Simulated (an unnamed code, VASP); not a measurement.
**One calculation of La3Tl, two programs**

The input INCAR:

```
PREC     = Accurate       # precision mode
ENCUT    = 520            # plane-wave cutoff, eV
EDIFF    = 1E-8           # SCF threshold, eV
ISMEAR   = -1             # smearing method
SIGMA    = 0.08           # smearing width, eV
LREAL    = False          # projectors in reciprocal space
LASPH    = True           # aspherical terms in the spheres
NELM     = 60             # most SCF steps
ALGO     = Normal         # electronic algorithm
ISIF     = 2              # what is computed and relaxed
LWAVE    = False          # write WAVECAR
LCHARG   = False          # write CHGCAR
GGA      = CA             # functional
LEFG     = True         
NBANDS   = 31             # bands
```

Contents of KPOINTS:

```
regular mesh
0
Gamma
  8 8 8
```

POSCAR

```
La3Tl
1.0
    5.0600000000      0.0506000000      0.0506000000
    0.0506000000      5.0600000000      0.0506000000
    0.0506000000      0.0506000000      5.0600000000
La Tl
3 1
Direct
    0.0000000000      0.5000000000      0.5000000000
    0.5000000000      0.0000000000      0.5000000000
    0.5000000000      0.5000000000      0.0000000000
    0.0000000000      0.0000000000      0.0000000000
```

Input for the unnamed code:

```yaml
crystal:
  lattice:
    - [5.06, 0.0506, 0.0506]
    - [0.0506, 5.06, 0.0506]
    - [0.0506, 0.0506, 5.06]
  atoms:
    - { symbol: La, position: [0.0, 0.5, 0.5] }
    - { symbol: La, position: [0.5, 0.0, 0.5] }
    - { symbol: La, position: [0.5, 0.5, 0.0] }
    - { symbol: Tl, position: [0.0, 0.0, 0.0] }
kpoints:
  mp_grid: { grid: [8, 8, 8] }
scf:
  occupations: { method: fermi_dirac, width: 0.08 }
hamiltonian:
  xc: lda
  pseudopotentials: { kind: all_electron, datasets: crystal }
output:
  forces: true
  stress: true
  eigenvalues: true
  efg: { contact_densities: true }
```

Change from the starting cell: equal xy, yz and zx shear strains of +2 %, crystal datasets.

Alike in both runs: task electric field gradients; functional LDA; k mesh 8 × 8 × 8; occupations fermi-dirac, width 0.08 eV; no spin polarisation.

```csv
,VASP,unnamed code
version,VASP 6.6.1,unnamed code
potentials or method,"VASP PAW LDA potentials, release 64 (La, Tl_d), cutoff 520 eV","all-electron PAW with datasets made for the crystal, scalar-relativistic"
```

The unnamed code gave:

- pressure (GPa): -3.5
- traceless stress, the component that is largest in VASP (GPa): -0.39
- size of Vzz on the site where it differs most (V/Å²): 120.8

Task: Which values does VASP return?

Result: Pressure (GPa): -3.6; traceless stress, the component that is largest in VASP (GPa): -0.39; size of Vzz on the site where it differs most (V/Å²): 128.4.

LDA's correlation is that of Perdew and Zunger in VASP and of Perdew and Wang (1992) in the unnamed code. The unnamed code ran all-electron here, and VASP with PAW potentials.

Spin-orbit coupling is off throughout.

Cost of the runs:

|  | unnamed code | VASP |
| --- | --- | --- |
| wall time | 77 s | not given |
| run on | 1 thread | 1 core |
| processor | Arm Neoverse V2 | Intel Xeon Platinum 8375C (Ice Lake) |
| launch command | `dft run input.yaml --threads 1 --pin off --max-ram 4096MiB --backend cpu --events-out ev --progress --plain --runs-dir out` | `mpirun -np 1 vasp_std > vasp.out` |

Each run was timed once on a shared host, so it is rough. A run may also have computed things that aren't shown. The unnamed code was a development build.
